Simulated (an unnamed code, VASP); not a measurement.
## SiC3 in VASP and in the unnamed code

The input INCAR:

```
  PREC = Accurate
  ENCUT = 520
  EDIFF = 1E-6
  ISMEAR = 0
  SIGMA = 0.1
  LREAL = F
  LASPH = T
  NELM = 80
  ALGO = Normal
  ISIF = 2
  LWAVE = F
  LCHARG = T
  GGA = PE
  LELF = T
  LVHAR = T
  NBANDS = 26
```

Contents of KPOINTS:

```
Automatic mesh
0
Gamma
  3 3 3
```

Contents of POSCAR:

```
SiC3
1.0
    2.8158357301      1.6257235168      3.3279791258
   -2.8158357301      1.6257235168      3.3279791258
    0.0000000000     -3.2514470335      3.3279791258
Si C
2 6
Direct
    0.6230388063      0.6230388063      0.6230388063
    0.3769611937      0.3769611937      0.3769611937
    0.7091980701      0.1459817851      0.1459817851
    0.8540182149      0.2908019299      0.8540182149
    0.1459817851      0.7091980701      0.1459817851
    0.2908019299      0.8540182149      0.8540182149
    0.1459817851      0.1459817851      0.7091980701
    0.8540182149      0.8540182149      0.2908019299
```

Input for the unnamed code:

```yaml
crystal:
  lattice:
    - [2.8158357301, 1.6257235168, 3.3279791258]
    - [-2.8158357301, 1.6257235168, 3.3279791258]
    - [0.0, -3.2514470335, 3.3279791258]
  atoms:
    - { symbol: Si, position: [0.6230388063, 0.6230388063, 0.6230388063] }
    - { symbol: Si, position: [0.3769611937, 0.3769611937, 0.3769611937] }
    - { symbol: C, position: [0.7091980701, 0.1459817851, 0.1459817851] }
    - { symbol: C, position: [0.8540182149, 0.2908019299, 0.8540182149] }
    - { symbol: C, position: [0.1459817851, 0.7091980701, 0.1459817851] }
    - { symbol: C, position: [0.2908019299, 0.8540182149, 0.8540182149] }
    - { symbol: C, position: [0.1459817851, 0.1459817851, 0.7091980701] }
    - { symbol: C, position: [0.8540182149, 0.8540182149, 0.2908019299] }
basis:
  ecutwfc: 420
kpoints:
  mp_grid: { grid: [3, 3, 3] }
hamiltonian:
  xc: pbe
scf:
  occupations: { method: gaussian, width: 0.1 }
  lower_state_search: "off"
output:
  forces: true
  stress: true
  eigenvalues: true
```

Alike in both runs: task single point; functional PBE; k mesh 3 × 3 × 3; occupations gaussian, width 0.1 eV; no spin polarisation.

|  | VASP | unnamed code |
| --- | --- | --- |
| version | VASP 6.6.1 | unnamed code |
| potentials or method | VASP PAW PBE potentials, release 64 (Si, C) | scalar-relativistic, plane waves, PAW |
| plane-wave cutoff (eV) | 520 | 420 |
| valence electrons in the cell | 32 | 32 |

The unnamed code gave:

- gap on the k mesh at the Fermi level (eV): 1.51
- least direct gap on the mesh (eV): 2.11
- pressure (GPa): -0.1
- traceless stress, the component that is largest in VASP (GPa): 0.22
- rms of the force components (eV/Å): 0.034

Problem. Estimate VASP's values.

Solution. gap on the k mesh at the Fermi level (eV): 1.51; least direct gap on the mesh (eV): 2.11; pressure (GPa): 0.1; traceless stress, the component that is largest in VASP (GPa): -0.03; rms of the force components (eV/Å): 0.054.

Atom by atom the forces differ by 0.026 eV/Å (rms over components).

The k mesh is coarse, so the values compare programs but aren't converged.

Run times:

- unnamed code: 1 s of wall time on 1 thread of an Arm Neoverse V2, started by `dft run input.yaml --threads 1 --pin off --max-ram 2560MiB --backend cpu --events-out ev --progress --plain --runs-dir out`.

Each run was timed once on a shared host, so it is rough. A run may also have computed things that aren't shown. The unnamed code was a development build.
